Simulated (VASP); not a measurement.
# Cr2C (P-3m1) in VASP: single point with LDA

Aim: the single point of Cr2C with LDA.

Program: VASP 6.6.1. These are calculated values, not measurements. Logs are shortened: lines on timing, memory, paths and dates and some standing lists are left out, and cuts for length are marked.

## Step 1: The cell of the first run

It takes space group P-3m1 (No. 164, trigonal). Conventional cell: a = 2.816 Å, b = 2.816 Å, c = 4.231 Å, α = 90.00°, β = 90.00°, γ = 120.00°. Cr (site symmetry 3m) has 3 C at 1.95 Å and 6 Cr at 2.65 to 2.69 Å within 2.7 Å. Within 2.6 Å of C (site symmetry -3m) lie 6 Cr at 1.95 Å.

## Step 2: Single point, LDA, collinear spin, ferromagnetic start

INCAR

```
ALGO     = Normal         # electronic algorithm
EDIFF    = 1E-6           # SCF threshold, eV
ENCUT    = 600            # plane-wave cutoff, eV
GGA_COMPAT= F            
ISIF     = 2              # what is computed and relaxed
ISMEAR   = 1              # smearing method
ISPIN    = 2              # spin polarisation
LASPH    = T              # aspherical terms in the spheres
LCHARG   = F              # write CHGCAR
LMAXMIX  = 4              # l up to which the mixer works
LORBIT   = 11             # projections on sites
LREAL    = F              # projectors in reciprocal space
LWAVE    = F              # write WAVECAR
MAGMOM   = 3.9 3.9 0      # initial moments
NBANDS   = 25             # bands
NELM     = 200            # most SCF steps
PREC     = Accurate       # precision mode
SIGMA    = 0.15           # smearing width, eV
```

KPOINTS

```
k-points
0
Gamma
  9 9 5
```

POSCAR

```
Cr2C
1.0
    2.8155360000      0.0000000000      0.0000000000
   -1.4077680000      2.4383260000      0.0000000000
    0.0000000000      0.0000000000      4.2309160000
Cr C
2 1
Direct
    0.6666670000      0.3333330000      0.2467070000
    0.3333330000      0.6666670000      0.7532930000
    0.0000000000      0.0000000000      0.5000000000
```

Potentials or basis: VASP PAW LDA potentials, release 64 (Cr_pv, C).

Run with:

```console
> cat potpaw_LDA.64/Cr_pv/POTCAR potpaw_LDA.64/C/POTCAR > POTCAR
> mpirun -np 1 vasp_std > vasp.out
```

OUTCAR:

```text
EDIFF = 1E-6
   ENCUT = 600
   ISIF = 2
   ISMEAR = 1
   ISPIN = 2
   LASPH = T
   LORBIT = 11
   LREAL = F
   NELM = 200
   PREC = Accurate

 ion  position               nearest neighbor table
   1  0.667  0.333  0.247-   3 1.95   3 1.95   3 1.95   2 2.65   2 2.65   2 2.65   2 2.69   2 2.69
                             2 2.69
   2  0.333  0.667  0.753-   3 1.95   3 1.95   3 1.95   1 2.65   1 2.65   1 2.65   1 2.69   1 2.69
                             1 2.69
   3  0.000  0.000  0.500-   1 1.95   2 1.95   1 1.95   2 1.95   1 1.95   2 1.95

  LATTYP: Found a hexagonal cell.
 ALAT       =     2.8155360000
 C/A-ratio  =     1.5027035705

  Lattice vectors:

 A1 = (   2.8155360000,   0.0000000000,   0.0000000000)
 A2 = (  -1.4077680000,   2.4383260000,   0.0000000000)
 A3 = (   0.0000000000,   0.0000000000,   4.2309160000)

Analysis of symmetry for initial positions (statically):
=====================================================================
 Subroutine PRICEL returns:
 Original cell was already a primitive cell.

 Routine SETGRP: Setting up the symmetry group for a
 hexagonal supercell.

 Subroutine GETGRP returns: Found 12 space group operations
 (whereof 12 operations were pure point group operations)
 out of a pool of 24 trial point group operations.

The static configuration has the point symmetry D_3d.

Analysis of symmetry for dynamics (positions and initial velocities):
=====================================================================
 Subroutine PRICEL returns:
 Original cell was already a primitive cell.

 Routine SETGRP: Setting up the symmetry group for a
 hexagonal supercell.

 Subroutine GETGRP returns: Found 12 space group operations
 (whereof 12 operations were pure point group operations)
 out of a pool of 24 trial point group operations.

The dynamic configuration has the point symmetry D_3d.

Analysis of structural, dynamic, and magnetic symmetry:
=====================================================================
 Subroutine PRICEL returns:
 Original cell was already a primitive cell.

 Routine SETGRP: Setting up the symmetry group for a
 hexagonal supercell.

 Subroutine GETGRP returns: Found 12 space group operations
 (whereof 12 operations were pure point group operations)
 out of a pool of 24 trial point group operations.

The overall configuration has the point symmetry D_3d.

 Subroutine INISYM returns: Found 12 space group operations
 (whereof 12 operations are pure point group operations),
 and found     1 'primitive' translations

----------------------------------------------------------------------------------------

                                     Primitive cell

  volume of cell :      29.0461

  direct lattice vectors                    reciprocal lattice vectors
     2.815536000  0.000000000  0.000000000     0.355172159  0.205058717  0.000000000
    -1.407768000  2.438326000  0.000000000     0.000000000  0.410117433  0.000000000
     0.000000000  0.000000000  4.230916000     0.000000000  0.000000000  0.236355437

  length of vectors
     2.815536000  2.815536259  4.230916000     0.410117471  0.410117433  0.236355437

  position of ions in fractional coordinates (direct lattice)
     0.666667000  0.333333000  0.246707000
     0.333333000  0.666667000  0.753293000
     0.000000000  0.000000000  0.500000000

  ion indices of the primitive-cell ions
   primitive index   ion index
                 1           1
                 2           2
                 3           3

----------------------------------------------------------------------------------------

 KPOINTS: k-points

Automatic generation of k-mesh.
 Grid dimensions read from file:
 generate k-points for:    9    9    5

 Generating k-lattice:

  Cartesian coordinates                     Fractional coordinates (reciprocal lattice)
     0.039463573  0.022784302  0.000000000     0.111111111  0.000000000  0.000000000
     0.000000000  0.045568604  0.000000000     0.000000000  0.111111111  0.000000000
     0.000000000  0.000000000  0.047271087     0.000000000  0.000000000  0.200000000

  Length of vectors
     0.045568608  0.045568604  0.047271087

  Shift w.r.t. Gamma in fractional coordinates (k-lattice)
     0.000000000  0.000000000  0.000000000

 Subroutine IBZKPT returns following result:
 ===========================================

 Found     50 irreducible k-points:

 Following reciprocal coordinates:
            Coordinates               Weight
  0.000000  0.000000  0.000000      1.000000
  0.111111  0.000000  0.000000      6.000000
  0.222222  0.000000  0.000000      6.000000
  0.333333  0.000000  0.000000      6.000000
  0.444444  0.000000  0.000000      6.000000
  0.111111  0.111111  0.000000      6.000000
[... 16 lines left out ...]
  0.222222  0.111111  0.200000     12.000000
 -0.111111  0.333333  0.200000     12.000000
 [... further k-points ...]
   k-points           NKPTS =     50   k-points in BZ     NKDIM =     50   number of bands    NBANDS=     25
   number of dos      NEDOS =    301   number of ions     NIONS =      3
   total plane-waves  NPLWV =  20736
   dimension x,y,z NGX =    24 NGY =   24 NGZ =   36
   dimension x,y,z NGXF=    48 NGYF=   48 NGZF=   72
   ions per type =               2   1
   NGX,Y,Z   is equivalent  to a cutoff of  14.17, 14.17, 14.15 a.u.
   NGXF,Y,Z  is equivalent  to a cutoff of  28.34, 28.34, 28.29 a.u.
 SYSTEM =  unknown system
   PREC   = accura    normal or accurate (medium, high low for compatibility)
   ISTART =      0    job   : 0-new  1-cont  2-samecut
   ICHARG =      2    charge: 1-file 2-atom 10-const
   ISPIN  =      2    spin polarized calculation?
   LNONCOLLINEAR =      F non collinear calculations
   LSORBIT =      F    spin-orbit coupling
   LASPH  =      T    aspherical Exc in radial PAW
   ENCUT  =  600.0 eV  44.10 Ry    6.64 a.u.   5.62  5.62  8.45*2*pi/ulx,y,z
   NELM   =    200;   NELMIN=  2; NELMDL= -5     # of ELM steps
   EDIFF  = 0.1E-05   stopping-criterion for ELM
   LREAL  =      F    real-space projection
   EDIFFG = 0.1E-04   stopping-criterion for IOM
   NSW    =      0    number of steps for IOM
   IBRION =     -1    ionic relax: 0-MD 1-quasi-New 2-CG
   NFREE  =      0    steps in history (QN), initial steepest desc. (CG)
   ISIF   =      2    stress and relaxation
   ISYM   =      2    0-nonsym 1-usesym 2-fastsym
   POTIM  = 0.5000    time-step for ionic-motion
   TEBEG  =    0.0;   TEEND  =   0.0 temperature during run
   PSTRESS=    0.0 pullay stress
   NELECT =      28.0000    total number of electrons
   NUPDOWN=      -1.0000    fix difference up-down
   EMIN   =  10.00;   EMAX   =-10.00  energy-range for DOS
   EFERMI =   0.00;   METHOD = LEGACY
   ISMEAR =     1;   SIGMA  =   0.15  broadening in eV -4-tet -1-fermi 0-gaus
   EFERMI_NEDOS =   21; number of points for ismear=-14 and -15
   IALGO  =     38    algorithm
   IMIX   =      4    mixing-type and parameters
     AMIX     =   0.40;   BMIX     =  1.00
     AMIX_MAG =   1.60;   BMIX_MAG =  1.00
  volume/ion in A,a.u.               =       9.68        65.34
  Fermi-wavevector in a.u.,A,eV,Ry     =   1.617205  3.056074 35.584027  2.615352
  Thomas-Fermi vector in A             =   2.711668
   LORBIT       =     11    0 simple, 1 ext, 2 COOP (PROOUT), +10 PAW based schemes
   GGA     = CA    functional components
   LHFCALC =     F    Hartree Fock is set to
   AEXX    =    0.0000 exact exchange contribution
   IVDW    =     0    specifies the selected vdW correction
   LEPSILON=     F    determine dielectric tensor
   LRPA    =     F    only Hartree local field effects (RPA)
 spin polarized calculation
 Methfessel and Paxton  Order N= 1 SIGMA  =   0.15
  energy-cutoff  :      600.00
  volume of cell :       29.05
 maximum number of plane-waves:      1001
 NGX is ok and might be reduce to    24

 number of electron      27.9999992 magnetization      -0.0138631

 number of electron      27.9999992 magnetization       0.0001840

 Free energy of the ion-electron system (eV)
  ---------------------------------------------------
  ext. energy  EPLUGINS =         0.00000000
  ---------------------------------------------------
  free energy    TOTEN  =       -31.68949002 eV

  energy without entropy =      -31.68933032  energy(sigma->0) =      -31.68943679

 E-fermi :  10.5100     XC(G=0): -13.8072

 val. band max:       10.4917485305   @ k =   0.0000   0.2222   0.4000
 cond. band min:      10.5102390724   @ k =   0.0000   0.1111   0.4000
 fundamental gap:      0.0184905419
 Fermi energy:        10.5099559990

 spin component 1

 k-point     1 :       0.0000    0.0000    0.0000
  band No.  band energies     occupation
      1     -32.8178      1.00000
      2     -32.4195      1.00000
      3     -32.4195      1.00000
      4     -32.3272      1.00000
      5     -32.3272      1.00000
      6     -32.2209      1.00000
[... 17 lines left out ...]
     24      21.7114      0.00000
     25      23.0640      0.00000

 k-point     2 :       0.1111    0.0000    0.0000
  band No.  band energies     occupation
      1     -32.7968      1.00000
      2     -32.4559      1.00000
      3     -32.4342      1.00000
      4     -32.3624      1.00000
      5     -32.3292      1.00000
      6     -32.2315      1.00000
[... 17 lines left out ...]
     24      22.3974      0.00000
     25      23.1430      0.00000
[... 586 lines left out ...]
     24      22.3677      0.00000
     25      22.9306      0.00000

 k-point    24 :      -0.1111    0.3333    0.2000
  band No.  band energies     occupation
      1     -32.7128      1.00000
      2     -32.5729      1.00000
      3     -32.5202      1.00000
      4     -32.4714      1.00000
      5     -32.3792      1.00000
      6     -32.2988      1.00000
[... 17 lines left out ...]
     24      21.6436      0.00000
     25      24.0347      0.00000

 [... further k-points ...]

 spin component 2

 k-point     1 :       0.0000    0.0000    0.0000
  band No.  band energies     occupation
      1     -32.8176      1.00000
      2     -32.4193      1.00000
      3     -32.4193      1.00000
      4     -32.3270      1.00000
      5     -32.3270      1.00000
      6     -32.2207      1.00000
[... 17 lines left out ...]
     24      21.7114      0.00000
     25      23.0640      0.00000

 k-point     2 :       0.1111    0.0000    0.0000
  band No.  band energies     occupation
      1     -32.7966      1.00000
      2     -32.4558      1.00000
      3     -32.4340      1.00000
      4     -32.3622      1.00000
      5     -32.3290      1.00000
      6     -32.2313      1.00000
[... 17 lines left out ...]
     24      22.3974      0.00000
     25      23.1430      0.00000
[... 586 lines left out ...]
     24      22.3677      0.00000
     25      22.9306      0.00000

 k-point    24 :      -0.1111    0.3333    0.2000
  band No.  band energies     occupation
      1     -32.7126      1.00000
      2     -32.5727      1.00000
      3     -32.5201      1.00000
      4     -32.4712      1.00000
      5     -32.3791      1.00000
      6     -32.2986      1.00000
[... 17 lines left out ...]
     24      21.6437      0.00000
     25      24.0346      0.00000

 [... further k-points ...]

------------------------ aborting loop because EDIFF is reached ----------------------------------------

  FORCE on cell =-STRESS in cart. coord.  units (eV):
  Direction    XX          YY          ZZ          XY          YZ          ZX
  --------------------------------------------------------------------------------------
  -------------------------------------------------------------------------------------
  Total       -2.1513506     -2.1513511     -2.1052843      0.0000000      0.0000000     -0.0000000
  in kB     -118.6682420   -118.6682711   -116.1272351      0.0000000      0.0000000     -0.0000000
  external PRESSURE =    -117.8212494 kB  Pullay stress =       0.0000000 kB

 VOLUME and BASIS-vectors are now :
 -----------------------------------------------------------------------------
  energy-cutoff  :      600.00
  volume of cell :       29.05
      direct lattice vectors                 reciprocal lattice vectors
     2.815536000  0.000000000  0.000000000     0.355172159  0.205058717  0.000000000
    -1.407768000  2.438326000  0.000000000     0.000000000  0.410117433  0.000000000
     0.000000000  0.000000000  4.230916000     0.000000000  0.000000000  0.236355437

 POSITION                                       TOTAL-FORCE (eV/Angst)
 -----------------------------------------------------------------------------------
      1.40777      0.81277      1.04380        -0.000000     -0.000000      0.352034
     -0.00000      1.62555      3.18712         0.000000      0.000000     -0.352034
      0.00000      0.00000      2.11546        -0.000000      0.000000     -0.000000
 -----------------------------------------------------------------------------------
    total drift:                                0.000000     -0.000000      0.000000

  FREE ENERGIE OF THE ION-ELECTRON SYSTEM (eV)
  ---------------------------------------------------
  free  energy   TOTEN  =       -31.6894900194 eV

  energy  without entropy=      -31.6893303218  energy(sigma->0) =      -31.68943679

 total charge

# of ion       s       p       d       tot
------------------------------------------
    1        0.367   6.440   4.344  11.151
    2        0.367   6.440   4.344  11.151
    3        0.902   1.589   0.000   2.491
--------------------------------------------------
tot          1.636  14.469   8.688  24.793

 magnetization (x)

# of ion       s       p       d       tot
------------------------------------------
    1        0.000  -0.000   0.000   0.000
    2        0.000  -0.000   0.000   0.000
    3       -0.000  -0.000   0.000  -0.000
--------------------------------------------------
tot         -0.000  -0.000   0.000   0.000
```

Run time: 92 s. Hardware: 1 thread of Intel Xeon 8481C, shared host; peak memory 0.19 GiB.

Results:

```yaml
Free_energy: -31.6895 eV
Pressure: -11.8 GPa
Largest_force: 0.352 eV/Å
Band_gap_on_the_k_mesh: zero (filled and empty bands overlap)
Net_moment: 0.00 μB per cell
Valence_electrons_inside_the_program's_atomic_spheres: Cr 11.15; C 2.49
```

Forces on the atoms (eV/Å):
```
Cr   0.000  0.000  0.352
Cr   0.000  0.000 -0.352
C    0.000  0.000  0.000
```

Levels at points of the mesh, in eV from the Fermi level:
Spin up:
```
           k point  band 12  band 13  band 14  band 15  band 16  band 17
(0.00, 0.00, 0.00)    -0.87    -0.87    -0.81    -0.76    -0.76     0.39
```
Spin down:
| k point | band 11 | band 12 | band 13 | band 14 | band 15 | band 16 | band 17 | band 18 |
| --- | --- | --- | --- | --- | --- | --- | --- | --- |
| (0.00, 0.00, 0.00) | -2.25 | -0.87 | -0.87 | -0.81 | -0.76 | -0.76 | 0.39 | 0.39 |

Caveat: the cell stands under tension; an empty level that is flat over the whole mesh can mark a ghost state of the potentials, or a narrow d or f band; the moments typed at the start vanished in this run.
